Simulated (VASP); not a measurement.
Here is a VASP 6.6.1 calculation.

The input INCAR:

```
SYSTEM = AlAs
PREC = Accurate ; ENCUT = 400
EDIFF = 1E-6 ; ISMEAR = 0
SIGMA = 0.05 ; LREAL = .FALSE.
LASPH = .TRUE. ; NELM = 120
ALGO = Normal ; ISIF = 2
LWAVE = .FALSE. ; LCHARG = .TRUE.
LDIPOL = .TRUE. ; IDIPOL = 3
DIPOL = 0.5 0.5 0.358 ; GGA = PE
IVDW = 12 ; LELF = .TRUE.
LVHAR = .TRUE. ; LVACPOTAV = .TRUE.
NBANDS = 16 ; GGA_COMPAT = .FALSE.
NELMDL = -8
```

KPOINTS

```
regular mesh
0
G
  9 9 1
  0 0 0
```

POSCAR

```
AlAs
1.0
    4.0381638297      0.0000000000      0.0000000000
   -2.0190819148      3.4971524611      0.0000000000
    0.0000000000      0.0000000000     18.4172773816
Al As
2 2
Direct
    0.3333333333      0.6666666667      0.2773852496
    0.8333333333      1.0000000000      0.4376490220
    0.6666666667      0.3333333333      0.2443357890
    0.5000000000      1.3333333333      0.4707281515
```

Potentials or basis: VASP PAW PBE potentials, release 64 (Al, As).

The run is started by

```sh
$ cat potpaw_PBE.64/Al/POTCAR potpaw_PBE.64/As/POTCAR > POTCAR
$ mpirun -np 1 vasp_std > vasp.out
```

(1) Predict the largest force.

(2) Predict the dispersion energy per atom.

Results:

(1) 0.351 eV/Å.

(2) -0.197 eV.

Caveat: the cell differs from its parent crystal (layers slid over each other, then relaxed in part).

Time and hardware: the PBE+D3(BJ) single point behind this (4 atoms in its input) needed 5.9 min (wall time) on one MPI rank of Intel Xeon 8481C. The host was shared with other jobs, which can slow a run.
